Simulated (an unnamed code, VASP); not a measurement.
**Ti2Te2P: VASP beside the unnamed code**

```
CELL_PARAMETERS angstrom
3.62902 0.00000 0.00000
-1.81451 3.14283 0.00000
0.00000 0.00000 9.25680
ATOMIC_POSITIONS crystal
Ti 0.33333 0.66667 0.85459
Ti 0.66667 0.33333 0.14541
P 0.00000 0.00000 0.00000
Te 0.66667 0.33333 0.66165
Te 0.33333 0.66667 0.33835
```

Alike in both runs: task relaxation of cell and atoms; functional PBE; dispersion D3(BJ); k mesh 12 × 12 × 4; occupations gaussian, width 0.1 eV; no spin polarisation.

|  | VASP | unnamed code |
| --- | --- | --- |
| version | VASP 6.6.1 | unnamed code |
| potentials or method | VASP PAW PBE potentials, release 64 (Ti_sv, P, Te) | scalar-relativistic, plane waves, PAW |
| plane-wave cutoff (eV) | 600 | 420 |
| valence electrons in the cell | 41 | 61 |

```csv
,VASP,unnamed code,unnamed code less VASP
"gap on the k mesh at the Fermi level, each at its own relaxed structure (eV)",none,none,-
relaxed volume (Å³/atom),20.94,20.98,+0.036
relaxed length of the cell vector where the two differ most in proportion (Å),9.440,9.450,+0.0101
```

A gap of «none» marks a metal or a gap that the smearing closes. VASP's potentials hold 41 valence electrons a cell and the unnamed code's 61, so a difference there can come from the potentials and not from the codes.

Spin-orbit coupling is off throughout.

Run times:

- unnamed code: 11 s of wall time on 8 threads of an Intel Xeon 6975P-C (Granite Rapids), started by `dft run input.yaml --threads 8 --pin off --max-ram 22528MiB --backend cpu --events-out ev --progress --plain --runs-dir out`.

Each time is that of a single run on a shared host, so it is rough. The unnamed code's time covers its whole relaxation, of 7 steps. The unnamed code was a development build.
